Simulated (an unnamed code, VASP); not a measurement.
**ScF6: VASP beside the unnamed code**

```
Sc F
1.0
     0.00000    3.33304    3.33304
     3.33304    0.00000    3.33304
     3.33304    3.33304    0.00000
Sc F
1 6
Direct
  0.50000 0.50000 0.50000
  0.50000 0.00000 0.00000
  0.00000 0.50000 0.50000
  0.00000 0.50000 0.00000
  0.50000 0.00000 0.50000
  0.00000 0.00000 0.50000
  0.50000 0.50000 0.00000
```

Alike in both runs: functional PBE; k mesh 4 × 4 × 4; occupations gaussian, width 0.2 eV; no spin polarisation.

The unnamed code relaxed the structure, and its values are those at the end. VASP's run is a single point on that final structure, the one shown.

```csv
,VASP,unnamed code
version,VASP 6.6.1,unnamed code
potentials or method,"VASP PAW PBE potentials, release 64 (Sc_sv, F)","scalar-relativistic, plane waves, PAW"
plane-wave cutoff (eV),600,420
valence electrons in the cell,53,53
```

The unnamed code gave:

| Property | Result |
| --- | --- |
| gap on the k mesh at the Fermi level (eV) | none |
| pressure (GPa) | 0.0 |

Task: What did VASP give for the same quantities?

Result: gap on the k mesh at the Fermi level (eV): none; pressure (GPa): -0.3.

A gap of «none» marks a metal or a gap that the smearing closes.

The k mesh is coarse, so the values compare programs but aren't converged.

How long it took:

- unnamed code: 5.3 s of wall time on 1 thread of an AMD EPYC 9R45 (Zen 5), started by `dft run input.yaml --threads 1 --pin off --max-ram 2560MiB --backend cpu --events-out ev --progress --plain --runs-dir out`.

Each run was timed once on a shared host, so it is rough. The unnamed code's time covers its whole relaxation, of 8 steps. The unnamed code was a development build.
